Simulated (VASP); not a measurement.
Input of a VASP 6.6.1 run:

The input INCAR:

```
  PREC = Accurate
  ENCUT = 520
  EDIFF = 1E-6
  ISMEAR = 0
  SIGMA = 0.1
  LREAL = F
  LASPH = T
  NELM = 150
  ALGO = Normal
  ISIF = 2
  LWAVE = F
  LCHARG = F
  ISPIN = 2
  MAGMOM = 7 -7 0 0
  LORBIT = 11
  LMAXMIX = 6
  GGA = PE
  NBANDS = 35
```

File KPOINTS:

```
Automatic mesh
0
Gamma
  6 6 4
```

The input POSCAR:

```
GdN
1.0
    4.0815515830      0.0000000030      0.0000000000
   -2.0407757941      3.5347273563      0.0000000000
    0.0000000000      0.0000000000      5.0146154239
Gd N
2 2
Direct
    0.6666666667      0.3333333333      0.7500000000
    0.3333333333      0.6666666667      0.2500000000
    0.6666666667      0.3333333333      0.2500000000
    0.3333333333      0.6666666667      0.7500000000
```

Potentials or basis: VASP PAW PBE potentials, release 64 (Gd, N).

The run is started by

```bash
$ cat potpaw_PBE.64/Gd/POTCAR potpaw_PBE.64/N/POTCAR > POTCAR
$ mpirun -np 1 vasp_std > vasp.out
```

Estimate the net moment.

0.00 μB per cell.

Predict the pressure.

0.1 GPa.

Caveat: the antiferromagnetic order is the one typed at the start, and another may lie lower. The state reached can hang on the start; a lower one may exist.

Timing: the PBE single point behind this (4 atoms in its input) needed 9.9 min on one MPI rank of Intel Xeon 6975P-C (Granite Rapids). The host was shared, so the time is rough.
